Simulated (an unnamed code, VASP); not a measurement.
**TeWO: VASP beside the unnamed code**

File POSCAR:

```
TeWO
1.0
    3.1729585529      0.0000000000      0.0000000000
   -1.5864792765      2.7478627119      0.0000000000
    0.0000000000      0.0000000000     30.6454919224
W O Te
1 1 1
Direct
    0.3333333333      0.6666666667      0.3033886554
    0.6666666667      0.3333333333      0.3381098382
    0.6666666667      0.3333333333      0.2395446324
```

The input INCAR.step1:

```
PREC = Accurate
ENCUT = 520
EDIFF = 1E-5
ISMEAR = 0
SIGMA = 0.01
LREAL = F
LASPH = T
NELM = 120
ALGO = Normal
ISIF = 2
LWAVE = T
LCHARG = F
LDIPOL = T
IDIPOL = 3
DIPOL = 0.5 0.5 0.294
NBANDS = 20
GGA = PE
GGA_COMPAT = F
NELMDL = -8
```

INCAR.step2

```
PREC = Accurate
ENCUT = 520
EDIFF = 1E-6
ISMEAR = 0
SIGMA = 0.01
LREAL = F
LASPH = T
NELM = 120
ALGO = Normal
ISIF = 2
LWAVE = F
LCHARG = F
LDIPOL = T
IDIPOL = 3
DIPOL = 0.5 0.5 0.294
GGA = PE
LHFCALC = T
HFSCREEN = 0.2079
PRECFOCK = Normal
NBANDS = 20
ISTART = 1
GGA_COMPAT = F
```

Contents of KPOINTS:

```
Automatic mesh
0
Gamma
  6 6 1
```

Input for the unnamed code:

```yaml
crystal:
  lattice:
    - [3.1729585529, 0.0, 0.0]
    - [-1.5864792765, 2.7478627119, 0.0]
    - [0.0, 0.0, 30.6454919224]
  atoms:
    - { symbol: W, position: [0.3333333333, 0.6666666667, 0.3033886554] }
    - { symbol: O, position: [0.6666666667, 0.3333333333, 0.3381098382] }
    - { symbol: Te, position: [0.6666666667, 0.3333333333, 0.2395446324] }
  periodic: [true, true, false]
kpoints:
  mp_grid: { grid: [6, 6, 1] }
  band_path:
    path:
      - [0.0, 0.0, 0.0]
      - [0.5, 0.0, 0.0]
      - [0.3333333333, 0.3333333333, 0.0]
      - [0.45, 0.1, 0.0]
      - [0.0, 0.416667, 0.0]
    npoints: 1
hamiltonian:
  xc: hse06
scf:
  occupations: { method: fixed }
  n_extra_bands: 4
output:
  forces: true
  stress: true
  eigenvalues: true
```

Alike in both runs: task single point; functional HSE06; k mesh 6 × 6 × 1; no spin polarisation.

|  | VASP | unnamed code |
| --- | --- | --- |
| version | VASP 6.6.1 | unnamed code |
| potentials or method | VASP PAW PBE potentials, release 64 (W_sv, O, Te) | plane waves, PAW |
| plane-wave cutoff (eV) | 520 | 420 |
| occupations | gaussian, width 0.01 eV | fixed |
| valence electrons in the cell | 26 | 36 |

```csv
,VASP,unnamed code,unnamed code less VASP
gap on the k mesh at the Fermi level (eV),1.29,1.30,+0.011
rms of the force components (eV/Å),0.138,0.130,-0.0085
```

Atom by atom the forces differ by 0.059 eV/Å (rms over components). VASP's potentials hold 26 valence electrons a cell and the unnamed code's 36, so a difference there can come from the potentials and not from the codes. The unnamed code's warnings: stress exchange threshold loose, stress scf threshold loose.

Spin-orbit coupling is off throughout.

How long it took:

- unnamed code: 213 s of wall time on 4 threads of an Intel Xeon at 2.5 GHz (Skylake/Cascade Lake), started by `dft run input.yaml --threads 4 --pin off --max-ram 5529MiB --backend cpu --events-out ev --progress --plain --runs-dir out`.

Each run was timed once on a shared host, so it is rough. A time includes anything else that the run computed. The unnamed code was a development build.
